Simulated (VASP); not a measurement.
# BAs (Pmmm) in VASP: a series of runs

BAs is run at these levels: revPBE+D3(BJ), revPBE+D4; tasks: relaxation of cell and atoms.

All numbers are computed with VASP 6.6.1; they aren't measurements. Logs are shortened: lines on timing, memory, paths and dates and some standing lists are left out, and cuts for length are marked.

## 1. The cell of the first run

Symmetry: Pmmm, No. 47, orthorhombic system. Conventional cell: a = 2.128 Å, b = 3.174 Å, c = 4.951 Å, α = 90.00°, β = 90.00°, γ = 90.00°. B (site symmetry mmm) has 2 B at 2.13 Å and 4 As at 2.69 Å within 2.8 Å. As (site symmetry mmm) has 2 As at 2.13 Å and 4 B at 2.69 Å within 2.8 Å.

## 2. Relaxation of cell and atoms, revPBE+D3(BJ)

The input, INCAR:

```
ALGO     = Normal         # electronic algorithm
EDIFF    = 1E-7           # SCF threshold, eV
EDIFFG   = -0.01          # ionic threshold
ENCUT    = 560            # plane-wave cutoff, eV
GGA      = RE             # functional
GGA_COMPAT= F            
IBRION   = 2              # ionic algorithm
ISIF     = 3              # what is computed and relaxed
ISMEAR   = -1             # smearing method
IVDW     = 12             # dispersion correction
LASPH    = T              # aspherical terms in the spheres
LCHARG   = F              # write CHGCAR
LREAL    = F              # projectors in reciprocal space
LWAVE    = F              # write WAVECAR
NELM     = 120            # most SCF steps
NELMIN   = 4            
NSW      = 60             # ionic steps
PREC     = Accurate       # precision mode
SIGMA    = 0.05           # smearing width, eV
```

The input, KPOINTS:

```
k-points
0
Gamma
  12 8 6
```

The input, POSCAR:

```
BAs
1.0
    2.1275493300      0.0000000000      0.0000000000
    0.0000000000      3.1740629400      0.0000000000
    0.0000000000      0.0000000000      4.9509801800
B As
1 1
Direct
    0.0000000000      0.5000000000      0.0000000000
    0.5000000000      0.5000000000      0.5000000000
```

Potentials or basis: VASP PAW PBE potentials, release 64 (B, As_d).

Started as:

```
cat potpaw_PBE.64/B/POTCAR potpaw_PBE.64/As_d/POTCAR > POTCAR
mpirun -np 1 vasp_std > vasp.out
```

OUTCAR:

```text
EDIFF = 1E-7
   EDIFFG = -0.01
   ENCUT = 560
   GGA = RE
   IBRION = 2
   ISIF = 3
   ISMEAR = -1
   IVDW = 12
   LASPH = T
   LREAL = F
   NELM = 120
   NELMIN = 4
   NSW = 60
   PREC = Accurate
 IVDW          = 12

 ion  position               nearest neighbor table
   1  0.000  0.500  0.000-
   2  0.500  0.500  0.500-

  LATTYP: Found a simple orthorhombic cell.
 ALAT       =     2.1275493300
 B/A-ratio  =     1.4918868838
 C/A-ratio  =     2.3270812621

  Lattice vectors:

 A1 = (   2.1275493300,   0.0000000000,   0.0000000000)
 A2 = (   0.0000000000,   3.1740629400,   0.0000000000)
 A3 = (   0.0000000000,   0.0000000000,   4.9509801800)

Analysis of symmetry for initial positions (statically):
=====================================================================
 Subroutine PRICEL returns:
 Original cell was already a primitive cell.

 Routine SETGRP: Setting up the symmetry group for a
 simple orthorhombic supercell.

 Subroutine GETGRP returns: Found  8 space group operations
 (whereof  8 operations were pure point group operations)
 out of a pool of  8 trial point group operations.

The static configuration has the point symmetry D_2h.

Analysis of symmetry for dynamics (positions and initial velocities):
=====================================================================
 Subroutine PRICEL returns:
 Original cell was already a primitive cell.

 Routine SETGRP: Setting up the symmetry group for a
 simple orthorhombic supercell.

 Subroutine GETGRP returns: Found  8 space group operations
 (whereof  8 operations were pure point group operations)
 out of a pool of  8 trial point group operations.

The dynamic configuration has the point symmetry D_2h.

 Subroutine INISYM returns: Found  8 space group operations
 (whereof  8 operations are pure point group operations),
 and found     1 'primitive' translations

----------------------------------------------------------------------------------------

                                     Primitive cell

  volume of cell :      33.4338

  direct lattice vectors                    reciprocal lattice vectors
     2.127549330  0.000000000  0.000000000     0.470024354  0.000000000  0.000000000
     0.000000000  3.174062940  0.000000000     0.000000000  0.315053614  0.000000000
     0.000000000  0.000000000  4.950980180     0.000000000  0.000000000  0.201980207

  length of vectors
     2.127549330  3.174062940  4.950980180     0.470024354  0.315053614  0.201980207

  position of ions in fractional coordinates (direct lattice)
     0.000000000  0.500000000  0.000000000
     0.500000000  0.500000000  0.500000000

  ion indices of the primitive-cell ions
   primitive index   ion index
                 1           1
                 2           2

[... 93 lines left out ...]
  Fermi-wavevector in a.u.,A,eV,Ry     =   1.331793  2.516725 24.132298  1.773674
  Thomas-Fermi vector in A             =   2.460777
   LORBIT       =      0    0 simple, 1 ext, 2 COOP (PROOUT), +10 PAW based schemes
   GGA     = RE    functional components
   LHFCALC =     F    Hartree Fock is set to
   AEXX    =    0.0000 exact exchange contribution
   IVDW    =    12    specifies the selected vdW correction
   LEPSILON=     F    determine dielectric tensor
   LRPA    =     F    only Hartree local field effects (RPA)
 conjugate gradient relaxation of ions
 non-spin polarized calculation
  energy-cutoff  :      560.00
  volume of cell :       33.43
 maximum number of plane-waves:      1028
   NGX =  9   NGY = 13   NGZ = 19

--------------------------------------- Ionic step        1  -------------------------------------------

 number of electron      18.0000010 magnetization

 Free energy of the ion-electron system (eV)
  ---------------------------------------------------
  ext. energy  EPLUGINS =         0.00000000
  ---------------------------------------------------
  free energy    TOTEN  =        -6.57409919 eV

  energy without entropy =       -6.56310170  energy(sigma->0) =       -6.56860044

------------------------ aborting loop because EDIFF is reached ----------------------------------------

 Edisp (eV)   -1.27145

 E8    (eV) :    -0.8448
[... 105 lines left out ...]
  FREE ENERGIE OF THE ION-ELECTRON SYSTEM (eV)
  ---------------------------------------------------
  free  energy   TOTEN  =        -8.6747889230 eV

  energy  without entropy=       -8.6682882613  energy(sigma->0) =       -8.67153859

 E-fermi :   3.9048     XC(G=0): -10.9321

 val. band max:        3.9018865778   @ k =   0.4167   0.1250   0.0000
 cond. band min:       3.9120862890   @ k =   0.3333   0.1250   0.1667
 fundamental gap:      0.0101997112
 Fermi energy:         3.9048086519

 k-point     1 :       0.0000    0.0000    0.0000
  band No.  band energies     occupation
      1     -32.3841      2.00000
      2     -32.2885      2.00000
      3     -32.2640      2.00000
      4     -32.2350      2.00000
      5     -32.2154      2.00000
      6     -10.7746      2.00000
      7      -1.9773      2.00000
      8      -1.5840      2.00000
      9       5.4908      0.00000
     10      10.0446      0.00000
     11      10.1099      0.00000
     12      11.3539      0.00000
     13      13.5278      0.00000
[... 356 lines left out ...]
      2     -32.2846      2.00000
      3     -32.2714      2.00000
      4     -32.2630      2.00000
      5     -32.1977      2.00000
      6      -7.2460      2.00000
      7      -0.4688      2.00000
      8       0.9079      2.00000
      9       1.3564      2.00000
     10       5.1084      0.00000
     11       5.5775      0.00000
     12      10.1684      0.00000
     13      10.8051      0.00000

 [... further k-points ...]

[... ionic steps 4 to 29 ...]

--------------------------------------- Ionic step       30  -------------------------------------------

 number of electron      17.9999982 magnetization

------------------------ aborting loop because EDIFF is reached ----------------------------------------
[... 75 lines left out ...]
--------------------------------------- Ionic step       32  -------------------------------------------

 number of electron      17.9999981 magnetization

 Free energy of the ion-electron system (eV)
  ---------------------------------------------------
  ext. energy  EPLUGINS =         0.00000000
  ---------------------------------------------------
  free energy    TOTEN  =        -7.87701485 eV

  energy without entropy =       -7.87174101  energy(sigma->0) =       -7.87437793

 E-fermi :   4.5933     XC(G=0): -11.2575

 val. band max:        4.5879471346   @ k =   0.3333   0.3750   0.3333
 cond. band min:       4.6282889080   @ k =   0.2500   0.2500   0.0000
 fundamental gap:      0.0403417735
 Fermi energy:         4.5932837473

 k-point     1 :       0.0000    0.0000    0.0000
  band No.  band energies     occupation
      1     -31.9059      2.00000
      2     -31.7743      2.00000
      3     -31.7346      2.00000
      4     -31.6950      2.00000
      5     -31.6772      2.00000
      6     -10.8672      2.00000
      7      -1.8777      2.00000
      8      -1.5783      2.00000
      9       6.6542      0.00000
     10      11.1245      0.00000
     11      11.4679      0.00000
     12      12.1505      0.00000
     13      12.3137      0.00000
[... 401 lines left out ...]
  FREE ENERGIE OF THE ION-ELECTRON SYSTEM (eV)
  ---------------------------------------------------
  free  energy   TOTEN  =        -9.3302885380 eV

  energy  without entropy=       -9.3250147011  energy(sigma->0) =       -9.32765162

 reached required accuracy - stopping structural energy minimisation
```

OSZICAR:

```text
N       E                     dE             d eps       ncg     rms          rms(c)
DAV:   1     0.975845553120E+02    0.97585E+02   -0.92883E+03  4090   0.615E+03
DAV:   2     0.533967935965E+01   -0.92245E+02   -0.88918E+02  4045   0.706E+02
[... 281 lines left out ...]
       N       E                     dE             d eps       ncg     rms          rms(c)
DAV:   1    -0.787708070533E+01    0.40158E-03   -0.83644E-04  4513   0.584E-01    0.477E-02
DAV:   2    -0.787703405695E+01    0.46648E-04   -0.55139E-05  5065   0.152E-01    0.267E-02
DAV:   3    -0.787701418196E+01    0.19875E-04   -0.35074E-05  4628   0.132E-01    0.537E-03
DAV:   4    -0.787701452858E+01   -0.34662E-06   -0.24518E-06  4399   0.290E-02    0.265E-03
DAV:   5    -0.787701480237E+01   -0.27379E-06   -0.86765E-08  2140   0.745E-03    0.622E-04
DAV:   6    -0.787701484759E+01   -0.45220E-07   -0.23647E-08  1850   0.239E-03
  32 F= -.93302885E+01 E0= -.93276516E+01  d E =-.135499E-04
```

CONTCAR:

```text
BAs
   1.00000000000000
     2.7498345698580011    0.0000000000000000    0.0000000000000000
    -0.0000000000000000    2.4086709339625600    0.0000000000000000
     0.0000000000000000    0.0000000000000000    4.3368976475816732
  B               As
     1     1
Direct
     0.0000000000000000    0.5000000000000000    0.0000000000000000
     0.5000000000000000    0.5000000000000000    0.5000000000000000

  0.00000000E+00  0.00000000E+00  0.00000000E+00
  0.00000000E+00  0.00000000E+00  0.00000000E+00
```

It took 4.8 min on 1 thread of Intel Xeon 6975P-C (Granite Rapids), shared host; peak memory 0.22 GiB.

Results:

```yaml
Free_energy: -9.3303 eV
Relaxed_volume: 14.36 Å³/atom
Relaxed_cell: a = 2.750 Å, b = 2.409 Å, c = 4.337 Å, α = 90.00°, β = 90.00°, γ = 90.00°
Space_group_after_relaxing_to_0.1_Å: Pmmm (No. 47)
Energy_gained_by_relaxing: 742.4 meV/atom
Ionic_steps: 32
Pressure_after_relaxing: 0.0 GPa
Band_gap_on_the_k_mesh: zero (bands 9 and 10 overlap by 4.95 eV)
Dispersion_energy_per_atom: -0.727 eV
```

Step by step:
| step | energy change (eV) | largest force (eV/Å) | pressure (GPa) | volume (Å³) |
| --- | --- | --- | --- | --- |
| 1 | 0.0000 | 0.0000 | 2.78 | 33.43 |
| 2 | -0.6684 | 0.0000 | -5.51 | 34.47 |
| 3 | -0.8292 | 0.0000 | -8.29 | 34.69 |
| 4 | -1.0082 | 0.0000 | -11.65 | 34.77 |
| 5 | -1.3997 | 0.0000 | 3.03 | 27.88 |
| 6 | -1.4536 | 0.0000 | 5.50 | 28.78 |
| 7 | -1.4079 | 0.0000 | -13.90 | 30.74 |
| 8 | -1.4732 | 0.0000 | -2.93 | 29.52 |
| 9 | -1.4734 | 0.0000 | -1.74 | 29.41 |
| 10 | -1.4675 | 0.0000 | 3.48 | 28.87 |
| 11 | -1.4765 | 0.0000 | 1.13 | 29.25 |
| 12 | -1.4777 | 0.0000 | -2.43 | 29.41 |
| 13 | -1.4788 | 0.0000 | -0.88 | 29.34 |
| 14 | -1.4812 | 0.0000 | 0.27 | 29.09 |
| 15 | -1.4829 | 0.0000 | 2.34 | 28.62 |
| 16 | -1.4829 | 0.0000 | 1.71 | 28.76 |
| 17 | -1.4830 | 0.0000 | 1.96 | 28.69 |
| 18 | -1.4836 | 0.0000 | 1.67 | 28.66 |
| 19 | -1.4840 | 0.0000 | 1.13 | 28.63 |
| 20 | -1.4840 | 0.0000 | 1.04 | 28.63 |
| 21 | -1.4842 | 0.0000 | 0.75 | 28.66 |
| 22 | -1.4845 | 0.0000 | -0.15 | 28.75 |
| 23 | -1.4845 | 0.0000 | -0.38 | 28.76 |
| 24 | -1.4845 | 0.0000 | -0.35 | 28.76 |
| 25 | -1.4845 | 0.0000 | -0.28 | 28.76 |
| 26 | -1.4847 | 0.0000 | -0.13 | 28.75 |
| 27 | -1.4847 | 0.0000 | 0.19 | 28.74 |
| 28 | -1.4847 | 0.0000 | 0.07 | 28.74 |
| 29 | -1.4847 | 0.0000 | -0.13 | 28.75 |
| 30 | -1.4847 | 0.0000 | -0.13 | 28.75 |
| 31 | -1.4847 | 0.0000 | -0.08 | 28.74 |
| 32 | -1.4847 | 0.0000 | 0.02 | 28.73 |

Final structure:
```yaml
crystal:
  lattice:
    - [2.74983, 0.00000, 0.00000]
    - [0.00000, 2.40867, 0.00000]
    - [0.00000, 0.00000, 4.33690]
  atoms:
    - { symbol: B, position: [0.00000, 0.50000, 0.00000] }
    - { symbol: As, position: [0.50000, 0.50000, 0.50000] }
```

Levels at points of the mesh, in eV from the Fermi level:
```tsv
k point	band 5	band 6	band 7	band 8	band 9	band 10	band 11	band 12	band 13
(0.00, 0.00, 0.00)	-36.27	-15.46	-6.47	-6.17	2.06	6.53	6.87	7.56	7.72
(0.50, 0.00, 0.00)	-36.27	-12.20	-8.70	-2.23	-1.87	-1.75	-0.98	8.60	10.99
(0.00, 0.50, 0.00)	-36.21	-10.34	-7.55	-2.56	-1.39	-1.34	4.89	5.02	9.26
(0.50, 0.50, 0.00)	-36.20	-6.71	-4.89	-4.44	-1.60	1.91	1.97	2.11	2.31
(0.00, 0.00, 0.50)	-36.27	-15.00	-10.18	1.45	1.91	3.40	4.12	7.77	8.83
(0.50, 0.00, 0.50)	-36.27	-11.84	-7.61	-6.05	-5.68	4.20	4.81	8.66	11.12
(0.00, 0.50, 0.50)	-36.21	-9.85	-6.98	-5.74	-3.29	4.71	6.15	6.26	7.24
(0.50, 0.50, 0.50)	-36.20	-6.11	-4.74	-3.75	-2.10	-1.38	-1.09	3.14	5.28
```

Caveat: a cell axis changed by over 15 % at a fixed basis, so the end point is rough; the PAW data sets were made with another functional, which shifts forces and pressure a little.

## 3. Relaxation of cell and atoms, revPBE+D4

The input, INCAR:

```
PREC = Accurate
ENCUT = 560
EDIFF = 1E-7
ISMEAR = -1
SIGMA = 0.05
LREAL = F
LASPH = T
NELM = 120
ALGO = Normal
ISIF = 3
LWAVE = F
LCHARG = F
GGA = RE
IVDW = 13
IBRION = 2
NSW = 60
EDIFFG = -0.01
GGA_COMPAT = F
NELMIN = 4
```

The input, KPOINTS:

```
Automatic mesh
0
Gamma
  12 8 6
```

POSCAR is that of step 2.

Potentials or basis: VASP PAW PBE potentials, release 64 (B, As_d).

Started as:

```
cat potpaw_PBE.64/B/POTCAR potpaw_PBE.64/As_d/POTCAR > POTCAR
mpirun -np 1 vasp_std > vasp.out
```

Run time: 14 min. Hardware: 1 thread of Intel Xeon Platinum 8259CL at 2.50GHz (Skylake/Cascade Lake), shared host; peak memory 0.22 GiB.

Results (log left out):

| Quantity | Value |
| --- | --- |
| Free energy | -10.3153 eV |
| Relaxed volume | 12.36 Å³/atom |
| Relaxed cell | a = 3.111 Å, b = 2.539 Å, c = 3.129 Å, α = 90.00°, β = 90.00°, γ = 90.00° |
| Space group after relaxing (to 0.1 Å) | P4/mmm (No. 123) |
| Pressure after relaxing | 0.0 GPa |
| Band gap on the k mesh | zero (bands 9 and 10 overlap by 5.33 eV) |
| Dispersion energy per atom | -0.799 eV |

Stress tensor (GPa, compression positive):
```
-0.11  0.00  0.00
 0.00  0.12  0.00
 0.00  0.00 -0.06
```

Final structure:
```yaml
crystal:
  lattice:
    - [3.11079, 0.00000, 0.00000]
    - [0.00000, 2.53946, 0.00000]
    - [0.00000, 0.00000, 3.12859]
  atoms:
    - { symbol: B, position: [0.00000, 0.50000, 0.00000] }
    - { symbol: As, position: [0.50000, 0.50000, 0.50000] }
```

Levels at points of the mesh, in eV from the Fermi level:
| k point | band 5 | band 6 | band 7 | band 8 | band 9 | band 10 | band 11 | band 12 | band 13 |
| --- | --- | --- | --- | --- | --- | --- | --- | --- | --- |
| (0.00, 0.00, 0.00) | -36.25 | -16.30 | -3.33 | -3.20 | -1.57 | 3.62 | 4.22 | 9.32 | 10.01 |
| (0.50, 0.00, 0.00) | -36.24 | -14.02 | -10.79 | 0.55 | 0.59 | 2.41 | 4.32 | 6.15 | 7.48 |
| (0.00, 0.50, 0.00) | -36.24 | -12.41 | -8.32 | -1.01 | -0.88 | 1.77 | 3.49 | 7.87 | 9.42 |
| (0.50, 0.50, 0.00) | -36.23 | -10.10 | -7.41 | -5.83 | -3.36 | 2.39 | 3.46 | 6.11 | 8.18 |
| (0.00, 0.00, 0.50) | -36.25 | -14.06 | -10.81 | 0.65 | 0.67 | 2.51 | 4.46 | 6.13 | 7.44 |
| (0.50, 0.00, 0.50) | -36.23 | -11.77 | -8.03 | -8.01 | -6.75 | 6.85 | 8.72 | 11.99 | 12.06 |
| (0.00, 0.50, 0.50) | -36.23 | -10.15 | -7.43 | -5.87 | -3.38 | 2.47 | 3.55 | 6.22 | 8.33 |
| (0.50, 0.50, 0.50) | -36.22 | -7.29 | -5.32 | -5.30 | -4.47 | -3.07 | -1.60 | 3.35 | 3.37 |

Caveat: the volume moved by over 15 % at a fixed basis, so the end points are rough; the PAW data sets were made with another functional, which shifts forces and pressure a little.

The gap in the log of VASP goes by the Fermi energy; the results here count the filled bands.